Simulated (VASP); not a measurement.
# Ca (P6_3/mmc) in VASP: elastic constants with PBEsol

Aim: the elastic constants of Ca with PBEsol.

All numbers are computed with VASP 6.6.1; they aren't measurements. Logs are shortened: lines on timing, memory, paths and dates and some standing lists are left out, and cuts for length are marked.

**1. The cell of the first run**

It takes space group P6_3/mmc (No. 194, hexagonal). The conventional cell has a = 3.789 Å, b = 3.789 Å, c = 6.232 Å, α = 90.00°, β = 90.00°, γ = 120.00°. Ca (site symmetry -6m2) has 12 Ca at 3.79 to 3.81 Å within 5.0 Å.

This isn't the form of Ca at room conditions, which is fcc.

**2. Elastic constants, PBEsol**

INCAR

```
PREC     = Accurate       # precision mode
ENCUT    = 500            # plane-wave cutoff, eV
EDIFF    = 1E-8           # SCF threshold, eV
ISMEAR   = -1             # smearing method
SIGMA    = 0.1            # smearing width, eV
LREAL    = F              # projectors in reciprocal space
LASPH    = T              # aspherical terms in the spheres
NELM     = 120            # most SCF steps
ALGO     = Normal         # electronic algorithm
ISIF     = 3              # what is computed and relaxed
LWAVE    = F              # write WAVECAR
LCHARG   = F              # write CHGCAR
GGA      = PS             # functional
IBRION   = 6              # ionic algorithm
NFREE    = 2            
POTIM    = 0.015          # step
NSW      = 1              # ionic steps
GGA_COMPAT= F
```

KPOINTS

```
regular mesh
0
Gamma
  14 14 8
```

POSCAR

```
Ca
1.0
    3.7885621692      0.0000000000      0.0000000000
   -1.8942810846      3.2809910823      0.0000000000
    0.0000000000      0.0000000000      6.2319476596
Ca
2
Direct
    0.3333333333      0.6666666667      0.2500000000
    0.6666666667      0.3333333333      0.7500000000
```

Potentials or basis: VASP PAW PBE potentials, release 64 (Ca_sv).

On the command line:

```bash
$ cat potpaw_PBE.64/Ca_sv/POTCAR > POTCAR
$ mpirun -np 1 vasp_std > vasp.out
```

OUTCAR:

```text
PREC = Accurate
   ENCUT = 500
   EDIFF = 1E-8
   ISMEAR = -1
   LREAL = F
   LASPH = T
   NELM = 120
   ISIF = 3
   GGA = PS
   IBRION = 6
   NFREE = 2
   POTIM = 0.015
   NSW = 1

 ion  position               nearest neighbor table
   1  0.333  0.667  0.250-
   2  0.667  0.333  0.750-

  LATTYP: Found a hexagonal cell.
 ALAT       =     3.7885621692
 C/A-ratio  =     1.6449374146

  Lattice vectors:

 A1 = (   3.7885621692,   0.0000000000,   0.0000000000)
 A2 = (  -1.8942810846,   3.2809910823,   0.0000000000)
 A3 = (   0.0000000000,   0.0000000000,   6.2319476596)

Analysis of symmetry for initial positions (statically):
=====================================================================
 Subroutine PRICEL returns:
 Original cell was already a primitive cell.

 Routine SETGRP: Setting up the symmetry group for a
 hexagonal supercell.

 Subroutine GETGRP returns: Found 24 space group operations
 (whereof 12 operations were pure point group operations)
 out of a pool of 24 trial point group operations.

The static configuration has the point symmetry D_3d.
 The point group associated with its full space group is D_6h.

Analysis of symmetry for dynamics (positions and initial velocities):
=====================================================================
 Subroutine PRICEL returns:
 Original cell was already a primitive cell.

 Routine SETGRP: Setting up the symmetry group for a
 hexagonal supercell.

 Subroutine GETGRP returns: Found 24 space group operations
 (whereof 12 operations were pure point group operations)
 out of a pool of 24 trial point group operations.

The dynamic configuration has the point symmetry D_3d.
 The point group associated with its full space group is D_6h.

 Subroutine INISYM returns: Found 24 space group operations
 (whereof 12 operations are pure point group operations),
 and found     1 'primitive' translations

----------------------------------------------------------------------------------------

                                     Primitive cell

  volume of cell :      77.4646

  direct lattice vectors                    reciprocal lattice vectors
     3.788562169  0.000000000  0.000000000     0.263952380  0.152392977  0.000000000
    -1.894281085  3.280991082  0.000000000     0.000000000  0.304785955  0.000000000
     0.000000000  0.000000000  6.231947660     0.000000000  0.000000000  0.160463479

  length of vectors
     3.788562169  3.788562169  6.231947660     0.304785955  0.304785955  0.160463479

  position of ions in fractional coordinates (direct lattice)
     0.333333333  0.666666667  0.250000000
     0.666666667  0.333333333  0.750000000

  ion indices of the primitive-cell ions
   primitive index   ion index
                 1           1
                 2           2

----------------------------------------------------------------------------------------

 KPOINTS: regular mesh

Automatic generation of k-mesh.
 Grid dimensions read from file:
 generate k-points for:   14   14    8

 Generating k-lattice:

  Cartesian coordinates                     Fractional coordinates (reciprocal lattice)
     0.018853741  0.010885213  0.000000000     0.071428571  0.000000000  0.000000000
     0.000000000  0.021770425  0.000000000     0.000000000  0.071428571  0.000000000
     0.000000000  0.000000000  0.020057935     0.000000000  0.000000000  0.125000000

  Length of vectors
     0.021770425  0.021770425  0.020057935

  Shift w.r.t. Gamma in fractional coordinates (k-lattice)
     0.000000000  0.000000000  0.000000000

 Subroutine IBZKPT returns following result:
 ===========================================

 Found    120 irreducible k-points:

[... 82 lines left out ...]
   NGX = 13   NGY = 13   NGZ = 23

--------------------------------------- Ionic step        1  -------------------------------------------

 number of electron      20.0000003 magnetization

 Free energy of the ion-electron system (eV)
  ---------------------------------------------------
  ext. energy  EPLUGINS =         0.00000000
  ---------------------------------------------------
  free energy    TOTEN  =        -4.28650465 eV

  energy without entropy =       -4.20278884  energy(sigma->0) =       -4.24464675

------------------------ aborting loop because EDIFF is reached ----------------------------------------

  FORCE on cell =-STRESS in cart. coord.  units (eV):
  Direction    XX          YY          ZZ          XY          YZ          ZX
  --------------------------------------------------------------------------------------
  -------------------------------------------------------------------------------------
  Total        0.4952988      0.4952988      0.5090356     -0.0000000      0.0000000      0.0000000
  in kB       10.2441186     10.2441186     10.5282320     -0.0000000      0.0000000      0.0000000
  external PRESSURE =      10.3388231 kB  Pullay stress =       0.0000000 kB
[... 89 lines left out ...]
  FREE ENERGIE OF THE ION-ELECTRON SYSTEM (eV)
  ---------------------------------------------------
  free  energy   TOTEN  =        -4.2768216784 eV

  energy  without entropy=       -4.1942204512  energy(sigma->0) =       -4.23552106

[... ionic steps 4 to 14 ...]

--------------------------------------- Ionic step       15  -------------------------------------------

 number of electron      20.0000003 magnetization

------------------------ aborting loop because EDIFF is reached ----------------------------------------
[... 67 lines left out ...]
--------------------------------------- Ionic step       17  -------------------------------------------

 number of electron      20.0000002 magnetization

 Free energy of the ion-electron system (eV)
  ---------------------------------------------------
  ext. energy  EPLUGINS =         0.00000000
  ---------------------------------------------------
  free energy    TOTEN  =        -4.28626834 eV

  energy without entropy =       -4.20255259  energy(sigma->0) =       -4.24441047

 E-fermi :   2.2700     XC(G=0):  -8.0859

 val. band max:        2.2685978569   @ k =   0.2857   0.0714   0.0000
 cond. band min:       2.2867476019   @ k =   0.3571   0.2857   0.5000
 fundamental gap:      0.0181497450
 Fermi energy:         2.2699925966

 k-point     1 :       0.0000    0.0000    0.0000
  band No.  band energies     occupation
      1     -39.3845      2.00000
      2     -39.3643      2.00000
      3     -20.5481      2.00000
      4     -20.3917      2.00000
      5     -20.3917      2.00000
      6     -20.3665      2.00000
      7     -20.3665      2.00000
      8     -20.3583      2.00000
      9      -1.9507      2.00000
     10       1.1659      1.99997
     11       2.1243      1.62200
     12       4.6329      0.00000
     13       4.6713      0.00000
     14       4.6713      0.00000
[... 377 lines left out ...]
      1     -39.3592      2.00000
      2     -39.3575      2.00000
      3     -20.5140      2.00000
      4     -20.4866      2.00000
      5     -20.4822      2.00000
      6     -20.4503      2.00000
      7     -20.4372      2.00000
      8     -20.4220      2.00000
      9       1.8600      1.96740
     10       1.9643      1.91013
     11       2.3154      0.77697
     12       2.7517      0.01605
     13       3.7477      0.00000
     14       3.8435      0.00000

 [... further k-points ...]

------------------------ aborting loop because EDIFF is reached ----------------------------------------

  FORCE on cell =-STRESS in cart. coord.  units (eV):
  Direction    XX          YY          ZZ          XY          YZ          ZX
  --------------------------------------------------------------------------------------
  -------------------------------------------------------------------------------------
  Total        0.4956077      0.4956077      0.5100215      0.0000000      0.0000000      0.0000000
  in kB       10.2505071     10.2505071     10.5486245      0.0000000      0.0000000      0.0000000
  external PRESSURE =      10.3498796 kB  Pullay stress =       0.0000000 kB
[... 17 lines left out ...]
  FREE ENERGIE OF THE ION-ELECTRON SYSTEM (eV)
  ---------------------------------------------------
  free  energy   TOTEN  =        -4.2862683450 eV

  energy  without entropy=       -4.2025525929  energy(sigma->0) =       -4.24441047

 INTERNAL STRAIN TENSORS FROM STRAINED CELLS
 ============================================

 INTERNAL STRAIN TENSOR FOR ION    1 for displacements in x,y,z  (eV/Angst):
          X           Y           Z          XY          YZ          ZX
  --------------------------------------------------------------------------------
  x     0.00000     0.00000    -0.00000    -1.08735     0.00000     0.00000
  y    -1.08796     1.08328    -0.00000     0.00004     0.00037    -0.00024
  z     0.00000     0.00000     0.00000     0.00000     0.00076     0.00000

 INTERNAL STRAIN TENSORS FROM DISPLACED ATOMS
 ============================================

 INTERNAL STRAIN TENSOR FOR ION    1 for displacements in x,y,z  (eV/Angst):
          X           Y           Z          XY          YZ          ZX
  --------------------------------------------------------------------------------
  x     0.00000     0.00000     0.00000    -1.08689     0.00000     0.00000
  y    -1.08689     1.08689     0.00000     0.00000     0.00000     0.00000
  z     0.00000     0.00000     0.00000     0.00000     0.00000     0.00000

 INTERNAL STRAIN TENSOR FOR ION    2 for displacements in x,y,z  (eV/Angst):
          X           Y           Z          XY          YZ          ZX
  --------------------------------------------------------------------------------
  x    -0.00000     0.00000     0.00000     1.08689     0.00000     0.00000
  y     1.08689    -1.08689    -0.00000     0.00000     0.00000     0.00000
  z     0.00000    -0.00000    -0.00000     0.00000     0.00000     0.00000

 Eigenvectors and eigenvalues of the dynamical matrix
 ----------------------------------------------------

   1 f  =    5.050895 THz    31.735707 2PiTHz  168.479708 cm-1    20.888812 meV
             X         Y         Z           dx          dy          dz
     -0.000000  2.187327  1.557987     0.000000   -0.000000   -0.707107
      1.894281  1.093664  4.673961     0.000000   -0.000000    0.707107
[... 11 lines left out ...]
   4 f  =    0.000000 THz     0.000000 2PiTHz    0.000001 cm-1     0.000000 meV
             X         Y         Z           dx          dy          dz
     -0.000000  2.187327  1.557987     0.166514   -0.680644   -0.094851
      1.894281  1.093664  4.673961     0.166514   -0.680644   -0.094851

   5 f/i=    0.000000 THz     0.000000 2PiTHz    0.000001 cm-1     0.000000 meV
             X         Y         Z           dx          dy          dz
     -0.000000  2.187327  1.557987    -0.686266   -0.159547   -0.059865
      1.894281  1.093664  4.673961    -0.686266   -0.159547   -0.059865

   6 f/i=    0.000000 THz     0.000000 2PiTHz    0.000001 cm-1     0.000000 meV
             X         Y         Z           dx          dy          dz
     -0.000000  2.187327  1.557987     0.036223    0.106153   -0.698154
      1.894281  1.093664  4.673961     0.036223    0.106153   -0.698154

--------------------------------------------------------------------------------------------------------

 ELASTIC MODULI CONTR FROM IONIC RELAXATION (kBar)
 Direction    XX          YY          ZZ          XY          YZ          ZX
 --------------------------------------------------------------------------------
 XX         -62.1773     62.1773      0.0000      0.0000      0.0000      0.0000
 YY          62.1773    -62.1773     -0.0000     -0.0000      0.0000      0.0000
 ZZ           0.0000     -0.0000     -0.0000     -0.0000      0.0000      0.0000
 XY           0.0000     -0.0000     -0.0000    -62.1773      0.0000      0.0000
 YZ           0.0000      0.0000      0.0000      0.0000      0.0000      0.0000
 ZX           0.0000      0.0000      0.0000      0.0000      0.0000      0.0000
 --------------------------------------------------------------------------------

 TOTAL ELASTIC MODULI (kBar)
 Direction    XX          YY          ZZ          XY          YZ          ZX
 --------------------------------------------------------------------------------
 XX         331.5361    176.0564     83.8392      0.0000     -0.0000      0.0000
 YY         176.0564    331.5361     83.8392     -0.0000      0.0000     -0.0000
 ZZ          83.8392     83.8392    465.7407      0.0000     -0.0000      0.0000
 XY           0.0000     -0.0000      0.0000     77.7398      0.0000      0.0000
 YZ          -0.0000     -0.0000     -0.0000      0.0000     78.2537      0.0000
 ZX           0.0000      0.0000      0.0000      0.0000      0.0000     78.2537
 --------------------------------------------------------------------------------
```

Run time: 1.8 h. Hardware: 1 thread of Intel Xeon 8259CL, shared host; peak memory 0.83 GiB.

Results:

- Voigt bulk modulus: 21 GPa
- Highest phonon frequency at Γ: 168 cm⁻¹

Phonon frequencies in cm⁻¹ (negative: imaginary):
```tsv
q point	frequencies
(0.000, 0.000, 0.000)	0 0 0 73 73 168
```

Elastic tensor in Voigt notation (GPa, in the Cartesian axes of the cell as first typed):
```
34 19  9  0  0  0
19 34  9  0  0  0
 9  9 48  0  0  0
 0  0  0  8  0  0
 0  0  0  0  8  0
 0  0  0  0  0  8
```

Clamped-ion elastic tensor (GPa):
```
40 12  9  0  0  0
12 40  9  0  0  0
 9  9 48  0  0  0
 0  0  0  8  0  0
 0  0  0  0  8  0
 0  0  0  0  0 14
```

On the elastic constants: the cell is under a pressure of 1.0 GPa, the mean of the first three numbers on OUTCAR's first "in kB" line. By convention, VASP's IBRION = 6 tables give the curvature of the energy in logarithmic strain, while the moduli and stability follow from the slopes of stress against strain. In a stressed cell the two differ by the pressure in the nine constants of the upper-left block (C11, C12, …, C33). So 1.0 GPa was added to those nine, and the others, such as C44, are unchanged. That makes C11 34 GPa in place of 33, and the Voigt bulk modulus 21 GPa in place of 20. The table in the OUTCAR excerpt is as VASP printed it.

Caveat: the cell is under stress, which shifts elastic constants; the PAW data sets were made with another functional, which shifts forces and pressure a little.
